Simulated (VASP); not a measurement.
Here is a VASP 6.6.1 calculation.

Contents of INCAR:

```
SYSTEM = MgCdO
PREC = Accurate
ENCUT = 520
EDIFF = 1E-6
ISMEAR = 0
SIGMA = 0.1
LREAL = .FALSE.
LASPH = .TRUE.
NELM = 80
ALGO = Normal
ISIF = 2
LWAVE = .FALSE.
LCHARG = .FALSE.
GGA = PE
NBANDS = 17
```

KPOINTS

```
Automatic mesh
0
G
  6 6 4
  0 0 0
```

POSCAR

```
MgCdO
1.0
    3.1690169865      0.0000000000      0.0000000000
    0.0000000000      3.4077686340      0.0000000000
    0.0000000000      0.0000000000      4.8459043995
Mg Cd O
1 1 1
Direct
    0.0000000000      0.5000000000      0.4069238509
    0.5000000000      0.0000000000      0.9597992977
    0.5000000000      0.5000000000      0.6332768514
```

Potentials or basis: VASP PAW PBE potentials, release 64 (Mg, Cd, O).

The run is started by

```console
$ cat potpaw_PBE.64/Mg/POTCAR potpaw_PBE.64/Cd/POTCAR potpaw_PBE.64/O/POTCAR > POTCAR
$ mpirun -np 1 vasp_std > vasp.out
```

Q: What does it give for the band gap on the k mesh?

A: Zero (band 10 reaches 3.57 eV, above the bottom of band 11 at 1.70 eV).

Q: What does it give for the largest force?

A: 0.069 eV/Å.

Q: Predict the pressure.

A: 0.2 GPa.

Stress tensor (GPa, compression positive):
```
0.18 0.00 0.00
0.00 0.02 0.00
0.00 0.00 0.34
```

Time and hardware: the PBE single point behind this (3 atoms in its input) needed 38 s (wall time) on one MPI rank of Intel Xeon Platinum 8259CL (Skylake/Cascade Lake). The host was shared, so the time is rough.
